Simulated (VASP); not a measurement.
# W (Im-3m) in VASP: further runs

The runs below take W through single point, relaxation of cell and atoms, with LDA.

Program: VASP 6.6.1. These are calculated values, not measurements. Logs are shortened: lines on timing, memory, paths and dates and some standing lists are left out, and cuts for length are marked.

## 1. The cell of the first run

The structure is cubic, space group Im-3m (No. 229). Conventional cell: a = 3.135 Å, b = 3.135 Å, c = 3.135 Å, α = 90.00°, β = 90.00°, γ = 90.00°. W (site symmetry m-3m) has 14 W at 2.72 to 3.14 Å within 3.6 Å.

## 2. Single point, LDA

INCAR

```
SYSTEM = W
ALGO = Normal
EDIFF = 1E-6
ENCUT = 500
GGA = CA
GGA_COMPAT = .False.
ISIF = 2
ISMEAR = -1
LASPH = .True.
LCHARG = .False.
LREAL = .False.
LWAVE = .False.
NBANDS = 13
NELM = 120
PREC = Accurate
SIGMA = 0.05
```

KPOINTS

```
k-points
0
Gamma
  22 22 22
  0 0 0
```

POSCAR

```
W
1.0
   -1.5676573447      1.5676573447      1.5676573447
    1.5676573447     -1.5676573447      1.5676573447
    1.5676573447      1.5676573447     -1.5676573447
W
1
Direct
    0.0000000000      0.0000000000      0.0000000000
```

Potentials or basis: VASP PAW LDA potentials, release 64 (W_sv).

Command:

```console
> cat potpaw_LDA.64/W_sv/POTCAR > POTCAR
> mpirun -np 1 vasp_std > vasp.out
```

OUTCAR:

```text
SYSTEM = W
   EDIFF = 1E-6
   ENCUT = 500
   GGA = CA
   ISIF = 2
   ISMEAR = -1
   LASPH = .True.
   LREAL = .False.
   NELM = 120
   PREC = Accurate

 ion  position               nearest neighbor table
   1  0.000  0.000  0.000-

  LATTYP: Found a body centered cubic cell.
 ALAT       =     3.1353146894

  Lattice vectors:

 A1 = (  -1.5676573447,   1.5676573447,   1.5676573447)
 A2 = (   1.5676573447,  -1.5676573447,   1.5676573447)
 A3 = (   1.5676573447,   1.5676573447,  -1.5676573447)

Analysis of symmetry for initial positions (statically):
=====================================================================
 Subroutine PRICEL returns:
 Original cell was already a primitive cell.

 Routine SETGRP: Setting up the symmetry group for a
 body centered cubic supercell.

 Subroutine GETGRP returns: Found 48 space group operations
 (whereof 48 operations were pure point group operations)
 out of a pool of 48 trial point group operations.

The static configuration has the point symmetry O_h .

Analysis of symmetry for dynamics (positions and initial velocities):
=====================================================================
 Subroutine PRICEL returns:
 Original cell was already a primitive cell.

 Routine SETGRP: Setting up the symmetry group for a
 body centered cubic supercell.

 Subroutine GETGRP returns: Found 48 space group operations
 (whereof 48 operations were pure point group operations)
 out of a pool of 48 trial point group operations.

The dynamic configuration has the point symmetry O_h .

 Subroutine INISYM returns: Found 48 space group operations
 (whereof 48 operations are pure point group operations),
 and found     1 'primitive' translations

----------------------------------------------------------------------------------------

                                     Primitive cell

  volume of cell :      15.4104

  direct lattice vectors                    reciprocal lattice vectors
    -1.567657345  1.567657345  1.567657345     0.000000000  0.318947251  0.318947251
     1.567657345 -1.567657345  1.567657345     0.318947251  0.000000000  0.318947251
     1.567657345  1.567657345 -1.567657345     0.318947251  0.318947251  0.000000000

  length of vectors
     2.715262170  2.715262170  2.715262170     0.451059528  0.451059528  0.451059528

  position of ions in fractional coordinates (direct lattice)
     0.000000000  0.000000000  0.000000000

  ion indices of the primitive-cell ions
   primitive index   ion index
                 1           1

----------------------------------------------------------------------------------------

 KPOINTS: k-points

Automatic generation of k-mesh.
 Grid dimensions read from file:
 generate k-points for:   22   22   22

 Generating k-lattice:

  Cartesian coordinates                     Fractional coordinates (reciprocal lattice)
     0.000000000  0.014497602  0.014497602     0.045454545  0.000000000  0.000000000
     0.014497602  0.000000000  0.014497602     0.000000000  0.045454545  0.000000000
     0.014497602  0.014497602  0.000000000     0.000000000  0.000000000  0.045454545

  Length of vectors
     0.020502706  0.020502706  0.020502706

  Shift w.r.t. Gamma in fractional coordinates (k-lattice)
     0.000000000  0.000000000  0.000000000

 Subroutine IBZKPT returns following result:
 ===========================================

 Found    328 irreducible k-points:

 Following reciprocal coordinates:
            Coordinates               Weight
  0.000000  0.000000  0.000000      1.000000
  0.045455  0.000000  0.000000     12.000000
  0.090909  0.000000  0.000000     12.000000
  0.136364  0.000000  0.000000     12.000000
  0.181818  0.000000  0.000000     12.000000
  0.227273  0.000000  0.000000     12.000000
[... 16 lines left out ...]
  0.090909  0.090909  0.000000     24.000000
  0.136364  0.090909  0.000000     48.000000
 [... further k-points ...]
   k-points           NKPTS =    328   k-points in BZ     NKDIM =    328   number of bands    NBANDS=     13
   number of dos      NEDOS =    301   number of ions     NIONS =      1
   total plane-waves  NPLWV =   8000
   dimension x,y,z NGX =    20 NGY =   20 NGZ =   20
   dimension x,y,z NGXF=    40 NGYF=   40 NGZF=   40
   ions per type =               1
   NGX,Y,Z   is equivalent  to a cutoff of  12.25, 12.25, 12.25 a.u.
   NGXF,Y,Z  is equivalent  to a cutoff of  24.49, 24.49, 24.49 a.u.
 SYSTEM =  W
   PREC   = accura    normal or accurate (medium, high low for compatibility)
   ISTART =      0    job   : 0-new  1-cont  2-samecut
   ICHARG =      2    charge: 1-file 2-atom 10-const
   ISPIN  =      1    spin polarized calculation?
   LNONCOLLINEAR =      F non collinear calculations
   LSORBIT =      F    spin-orbit coupling
   LASPH  =      T    aspherical Exc in radial PAW
   ENCUT  =  500.0 eV  36.75 Ry    6.06 a.u.   4.95  4.95  4.95*2*pi/ulx,y,z
   NELM   =    120;   NELMIN=  2; NELMDL= -5     # of ELM steps
   EDIFF  = 0.1E-05   stopping-criterion for ELM
   LREAL  =      F    real-space projection
   EDIFFG = 0.1E-04   stopping-criterion for IOM
   NSW    =      0    number of steps for IOM
   IBRION =     -1    ionic relax: 0-MD 1-quasi-New 2-CG
   NFREE  =      0    steps in history (QN), initial steepest desc. (CG)
   ISIF   =      2    stress and relaxation
   ISYM   =      2    0-nonsym 1-usesym 2-fastsym
   POTIM  = 0.5000    time-step for ionic-motion
   TEBEG  =    0.0;   TEEND  =   0.0 temperature during run
   PSTRESS=    0.0 pullay stress
   NELECT =      14.0000    total number of electrons
   NUPDOWN=      -1.0000    fix difference up-down
   EMIN   =  10.00;   EMAX   =-10.00  energy-range for DOS
   EFERMI =   0.00;   METHOD = LEGACY
   ISMEAR =    -1;   SIGMA  =   0.05  broadening in eV -4-tet -1-fermi 0-gaus
   EFERMI_NEDOS =   21; number of points for ismear=-14 and -15
   IALGO  =     38    algorithm
   IMIX   =      4    mixing-type and parameters
     AMIX     =   0.40;   BMIX     =  1.00
     AMIX_MAG =   1.60;   BMIX_MAG =  1.00
  volume/ion in A,a.u.               =      15.41       103.99
  Fermi-wavevector in a.u.,A,eV,Ry     =   1.585549  2.996253 34.204585  2.513966
  Thomas-Fermi vector in A             =   2.684997
   LORBIT       =      0    0 simple, 1 ext, 2 COOP (PROOUT), +10 PAW based schemes
   GGA     = CA    functional components
   LHFCALC =     F    Hartree Fock is set to
   AEXX    =    0.0000 exact exchange contribution
   IVDW    =     0    specifies the selected vdW correction
   LEPSILON=     F    determine dielectric tensor
   LRPA    =     F    only Hartree local field effects (RPA)
 non-spin polarized calculation
  energy-cutoff  :      500.00
  volume of cell :       15.41
 maximum number of plane-waves:       403
   NGX =  9   NGY =  9   NGZ =  9

 number of electron      14.0000004 magnetization

 Free energy of the ion-electron system (eV)
  ---------------------------------------------------
  ext. energy  EPLUGINS =         0.00000000
  ---------------------------------------------------
  free energy    TOTEN  =       -14.10363745 eV

  energy without entropy =      -14.09863871  energy(sigma->0) =      -14.10113808

 E-fermi :  11.7505     XC(G=0): -13.9884

 val. band max:       11.7436779555   @ k =   0.1364   0.0455   0.0000
 cond. band min:      11.7621082391   @ k =  -0.1818   0.1818   0.1364
 fundamental gap:      0.0184302836
 Fermi energy:        11.7505113151

 k-point     1 :       0.0000    0.0000    0.0000
  band No.  band energies     occupation
      1     -61.9764      2.00000
      2     -25.7393      2.00000
      3     -25.7393      2.00000
      4     -25.7393      2.00000
      5       2.0368      2.00000
      6      10.4269      2.00000
      7      10.4269      2.00000
      8      10.4269      2.00000
      9      13.9899      0.00000
     10      13.9899      0.00000
     11      26.3722      0.00000
     12      26.3722      0.00000
     13      26.3722      0.00000

 k-point     2 :       0.0455    0.0000    0.0000
  band No.  band energies     occupation
      1     -61.9733      2.00000
      2     -25.7710      2.00000
      3     -25.7491      2.00000
      4     -25.7394      2.00000
      5       2.1416      2.00000
      6      10.3628      2.00000
      7      10.4140      2.00000
      8      10.5277      2.00000
      9      13.8833      0.00000
     10      13.9901      0.00000
     11      26.4638      0.00000
     12      26.5487      0.00000
     13      26.6378      0.00000

 k-point     3 :       0.0909    0.0000    0.0000
  band No.  band energies     occupation
      1     -61.9641      2.00000
      2     -25.8631      2.00000
      3     -25.7776      2.00000
      4     -25.7400      2.00000
      5       2.4478      2.00000
      6      10.1810      2.00000
      7      10.3620      2.00000
      8      10.8278      2.00000
      9      13.6285      0.00000
     10      13.9945      0.00000
     11      26.7116      0.00000
     12      27.0670      0.00000
     13      27.3576      0.00000
[... 305 lines left out ...]
 k-point    23 :       0.0909    0.0909    0.0000
  band No.  band energies     occupation
      1     -61.9413      2.00000
      2     -26.0854      2.00000
      3     -25.8202      2.00000
      4     -25.7697      2.00000
      5       3.2085      2.00000
      6       9.8696      2.00000
      7      10.0007      2.00000
      8      11.6840      1.58197
      9      13.1574      0.00000
     10      14.1374      0.00000
     11      27.2836      0.00000
     12      28.2549      0.00000
     13      28.6903      0.00000

 k-point    24 :       0.1364    0.0909    0.0000
  band No.  band energies     occupation
      1     -61.9234      2.00000
      2     -26.2497      2.00000
      3     -25.8737      2.00000
      4     -25.7791      2.00000
      5       3.8042      2.00000
      6       9.5799      2.00000
      7       9.7725      2.00000
      8      12.3937      0.00001
      9      12.9999      0.00000
     10      14.2625      0.00000
     11      27.6292      0.00000
     12      28.6646      0.00000
     13      29.4636      0.00000

 [... further k-points ...]

------------------------ aborting loop because EDIFF is reached ----------------------------------------

  FORCE on cell =-STRESS in cart. coord.  units (eV):
  Direction    XX          YY          ZZ          XY          YZ          ZX
  --------------------------------------------------------------------------------------
  -------------------------------------------------------------------------------------
  Total        0.1864965      0.1864965      0.1864965      0.0000000      0.0000000      0.0000000
  in kB       19.3895573     19.3895573     19.3895573      0.0000000      0.0000000      0.0000000
  external PRESSURE =      19.3895573 kB  Pullay stress =       0.0000000 kB

 VOLUME and BASIS-vectors are now :
 -----------------------------------------------------------------------------
  energy-cutoff  :      500.00
  volume of cell :       15.41
      direct lattice vectors                 reciprocal lattice vectors
    -1.567657345  1.567657345  1.567657345     0.000000000  0.318947251  0.318947251
     1.567657345 -1.567657345  1.567657345     0.318947251  0.000000000  0.318947251
     1.567657345  1.567657345 -1.567657345     0.318947251  0.318947251  0.000000000

 POSITION                                       TOTAL-FORCE (eV/Angst)
 -----------------------------------------------------------------------------------
      0.00000      0.00000      0.00000        -0.000000      0.000000     -0.000000
 -----------------------------------------------------------------------------------
    total drift:                                0.000000     -0.000000      0.000000

  FREE ENERGIE OF THE ION-ELECTRON SYSTEM (eV)
  ---------------------------------------------------
  free  energy   TOTEN  =       -14.1036374453 eV

  energy  without entropy=      -14.0986387074  energy(sigma->0) =      -14.10113808
```

Run time: 39 s. Hardware: 1 thread of Intel Xeon 8481C, shared host; peak memory 0.17 GiB.

Results:

```
Free energy            : -14.1036 eV
Pressure               : 1.9 GPa
Band gap on the k mesh : zero (bands 7 and 8 overlap by 6.66 eV)
```

Caveat: spin-orbit coupling is left out, which moves the levels of the heavy elements.

## 3. Single point, LDA

INCAR

```
PREC = Accurate
ENCUT = 500
EDIFF = 1E-6
ISMEAR = -1
SIGMA = 0.05
LREAL = F
LASPH = T
NELM = 120
ALGO = Normal
ISIF = 2
LWAVE = F
LCHARG = F
NBANDS = 13
GGA_COMPAT = F
```

KPOINTS

```
Automatic mesh
0
Gamma
  22 22 22
```

POSCAR is that of step 2.

Potentials or basis: VASP PAW LDA potentials, release 64 (W_sv).

Command:

```console
> cat potpaw_LDA.64/W_sv/POTCAR > POTCAR
> mpirun -np 1 vasp_std > vasp.out
```

Run time: 56 s. Hardware: 1 thread of Intel Xeon 8481C, shared host; peak memory 0.16 GiB.

Results (log left out):

```yaml
Free_energy: -14.1036 eV
Pressure: 1.9 GPa
Band_gap_on_the_k_mesh: zero (bands 7 and 8 overlap by 6.66 eV)
```

Levels at points of the mesh, in eV from the Fermi level:
| k point | band 5 | band 6 | band 7 | band 8 | band 9 | band 10 |
| --- | --- | --- | --- | --- | --- | --- |
| (0.00, 0.00, 0.00) | -9.71 | -1.32 | -1.32 | -1.32 | 2.24 | 2.24 |
| (0.50, 0.00, 0.00) | -6.46 | -3.74 | 0.92 | 2.16 | 3.16 | 6.38 |
| (0.50, 0.50, 0.50) | -6.10 | -6.10 | 5.34 | 5.34 | 5.34 | 8.57 |

Caveat: spin-orbit coupling is left out, which moves the levels of the heavy elements.

## 4. Relaxation of cell and atoms, LDA

This run uses another cell than the first one, of 15.85 Å³/atom.

INCAR

```
PREC = Accurate
ENCUT = 500
EDIFF = 1E-7
ISMEAR = -1
SIGMA = 0.05
LREAL = False
LASPH = True
NELM = 120
ALGO = Normal
ISIF = 3
LWAVE = False
LCHARG = False
IBRION = 2
NSW = 100
EDIFFG = -0.003
GGA_COMPAT = False
NELMIN = 4
```

KPOINTS is that of step 3.

POSCAR

```
W
1.0
   -1.5823450000      1.5823450000      1.5823450000
    1.5823450000     -1.5823450000      1.5823450000
    1.5823450000      1.5823450000     -1.5823450000
W
1
Direct
    0.0000000000      0.0000000000      0.0000000000
```

Potentials or basis: VASP PAW LDA potentials, release 64 (W_sv).

Command:

```console
> cat potpaw_LDA.64/W_sv/POTCAR > POTCAR
> mpirun -np 1 vasp_std > vasp.out
```

OUTCAR:

```text
PREC = Accurate
   ENCUT = 500
   EDIFF = 1E-7
   ISMEAR = -1
   LREAL = False
   LASPH = True
   NELM = 120
   ISIF = 3
   IBRION = 2
   NSW = 100
   EDIFFG = -0.003
   NELMIN = 4

 ion  position               nearest neighbor table
   1  0.000  0.000  0.000-

  LATTYP: Found a body centered cubic cell.
 ALAT       =     3.1646900000

  Lattice vectors:

 A1 = (  -1.5823450000,   1.5823450000,   1.5823450000)
 A2 = (   1.5823450000,  -1.5823450000,   1.5823450000)
 A3 = (   1.5823450000,   1.5823450000,  -1.5823450000)

Analysis of symmetry for initial positions (statically):
=====================================================================
 Subroutine PRICEL returns:
[... 395 lines left out ...]

 k-point     1 :       0.0000    0.0000    0.0000
  band No.  band energies     occupation
      1     -62.0699      2.00000
      2     -25.8423      2.00000
      3     -25.8423      2.00000
      4     -25.8423      2.00000
      5       1.9816      2.00000
      6      10.3506      2.00000
      7      10.3506      2.00000
      8      10.3506      2.00000
      9      13.8893      0.00000
     10      13.8893      0.00000
     11      26.2737      0.00000
[... 309 lines left out ...]
 k-point    24 :       0.1364    0.0909    0.0000
  band No.  band energies     occupation
      1     -62.0182      2.00000
      2     -26.3429      2.00000
      3     -25.9743      2.00000
      4     -25.8814      2.00000
      5       3.7382      2.00000
      6       9.5108      2.00000
      7       9.7018      2.00000
      8      12.3018      0.00001
      9      12.9087      0.00000
     10      14.1591      0.00000
     11      27.5171      0.00000

 [... further k-points ...]

------------------------ aborting loop because EDIFF is reached ----------------------------------------

  FORCE on cell =-STRESS in cart. coord.  units (eV):
  Direction    XX          YY          ZZ          XY          YZ          ZX
  --------------------------------------------------------------------------------------
  -------------------------------------------------------------------------------------
  Total       -0.0000314     -0.0000314     -0.0000314      0.0000000      0.0000000     -0.0000000
  in kB       -0.0032469     -0.0032469     -0.0032469      0.0000000      0.0000000     -0.0000000
  external PRESSURE =      -0.0032469 kB  Pullay stress =       0.0000000 kB
[... 16 lines left out ...]
  FREE ENERGIE OF THE ION-ELECTRON SYSTEM (eV)
  ---------------------------------------------------
  free  energy   TOTEN  =       -14.1044699689 eV

  energy  without entropy=      -14.0994557826  energy(sigma->0) =      -14.10196288

 reached required accuracy - stopping structural energy minimisation
```

OSZICAR:

```text
N       E                     dE             d eps       ncg     rms          rms(c)
DAV:   1     0.746326116451E+02    0.74633E+02   -0.77841E+03  7240   0.141E+03
DAV:   2    -0.132146518599E+02   -0.87847E+02   -0.84722E+02  7798   0.329E+02
[... 48 lines left out ...]
   6 F= -.14104457E+02 E0= -.14101950E+02  d E =0.102959E-04
       N       E                     dE             d eps       ncg     rms          rms(c)
DAV:   1    -0.141045764320E+02   -0.11894E-03   -0.24998E-03  7489   0.797E-01    0.138E-01
DAV:   2    -0.141044849637E+02    0.91468E-04   -0.13614E-04  7405   0.161E-01    0.305E-02
DAV:   3    -0.141044698556E+02    0.15108E-04   -0.40746E-05  7557   0.863E-02    0.237E-02
DAV:   4    -0.141044699834E+02   -0.12775E-06   -0.10931E-06  7464   0.140E-02    0.276E-03
DAV:   5    -0.141044699689E+02    0.14427E-07   -0.69817E-08  4239   0.347E-03
   7 F= -.14104470E+02 E0= -.14101963E+02  d E =-.222541E-05
```

CONTCAR:

```text
W
   1.00000000000000
    -1.5706785776392596    1.5706785776392596    1.5706785776392596
     1.5706785776392596   -1.5706785776392596    1.5706785776392596
     1.5706785776392596    1.5706785776392596   -1.5706785776392596
  W
     1
Direct
     0.0000000000000000    0.0000000000000000    0.0000000000000000

  0.00000000E+00  0.00000000E+00  0.00000000E+00
```

Wall time 2.6 min (1 thread of Intel Xeon 8481C, shared host); peak memory 0.18 GiB.

What came out:

```
Free energy                           : -14.1045 eV
Relaxed volume                        : 15.50 Å³/atom
Relaxed cell                          : a = 2.720 Å, b = 2.720 Å, c = 2.720 Å, α = 109.47°, β = 109.47°, γ = 109.47°
Space group after relaxing (to 0.1 Å) : Im-3m (No. 229)
Energy gained by relaxing             : 7.8 meV/atom
Ionic steps                           : 7
Pressure after relaxing               : 0.0 GPa
Band gap on the k mesh                : zero (bands 7 and 8 overlap by 6.61 eV)
```

The path:
```csv
step,energy change (eV),largest force (eV/Å),pressure (GPa),volume (Å³)
1,0.0000,0.0000,-7.07,15.85
2,0.1040,0.0000,31.97,14.30
3,-0.0078,0.0000,-0.26,15.51
4,-0.0078,0.0000,-0.05,15.50
5,-0.0078,0.0000,0.11,15.49
6,-0.0078,0.0000,-0.29,15.51
7,-0.0078,0.0000,0.00,15.50
```

Final structure:
```
W
1.0
    -1.57068    1.57068    1.57068
     1.57068   -1.57068    1.57068
     1.57068    1.57068   -1.57068
W
1
Direct
  0.00000 0.00000 0.00000
```

Caveat: spin-orbit coupling is left out, which moves the levels of the heavy elements. LDA usually gives volumes a few per cent too small.
